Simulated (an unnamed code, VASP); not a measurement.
Ti3Al: VASP beside the unnamed code

```
CELL_PARAMETERS angstrom
2.92754 0.00000 0.00000
-1.46377 2.53533 0.00000
0.00000 0.00000 9.22636
ATOMIC_POSITIONS crystal
Ti 0.66667 0.33333 0.00000
Ti 0.33333 0.66667 0.75059
Ti 0.33333 0.66667 0.24941
Al 0.66667 0.33333 0.50000
```

Alike in both runs: task relaxation of cell and atoms; functional LDA; k mesh 12 × 12 × 4; occupations gaussian, width 0.1 eV; no spin polarisation.

|  | VASP | unnamed code |
| --- | --- | --- |
| version | VASP 6.6.1 | unnamed code |
| potentials or method | VASP PAW LDA potentials, release 64 (Ti_sv, Al) | scalar-relativistic, plane waves, PAW |
| plane-wave cutoff (eV) | 600 | 420 |
| valence electrons in the cell | 39 | 39 |

```csv
,VASP,unnamed code,unnamed code less VASP
"gap on the k mesh at the Fermi level, each at its own relaxed structure (eV)",none,none,-
relaxed volume (Å³/atom),16.02,16.03,+0.005
relaxed length of the cell vector where the two differ most in proportion (Å),2.860,2.860,+0.0007
```

The unnamed code warns that its potentials were made for another functional, while VASP's fit it. LDA's correlation is that of Perdew and Zunger in VASP and of Perdew and Wang (1992) in the unnamed code. A gap of «none» marks a metal or a gap that the smearing closes.

Run times:

|  | VASP | unnamed code |
| --- | --- | --- |
| wall time | not given | 9.3 s |
| run on | 1 core | 4 threads |
| processor | AMD EPYC 9R45 (Zen 5) | Intel Xeon Platinum 8488C (Sapphire Rapids) |
| launch command | `mpirun -np 1 vasp_std > vasp.out` | `dft run input.yaml --threads 4 --pin off --max-ram 10240MiB --backend cpu --events-out ev --progress --plain --runs-dir out` |

Each time is that of a single run on a shared host, so it is rough. The unnamed code's time covers its whole relaxation, of 6 steps. The unnamed code was a development build.
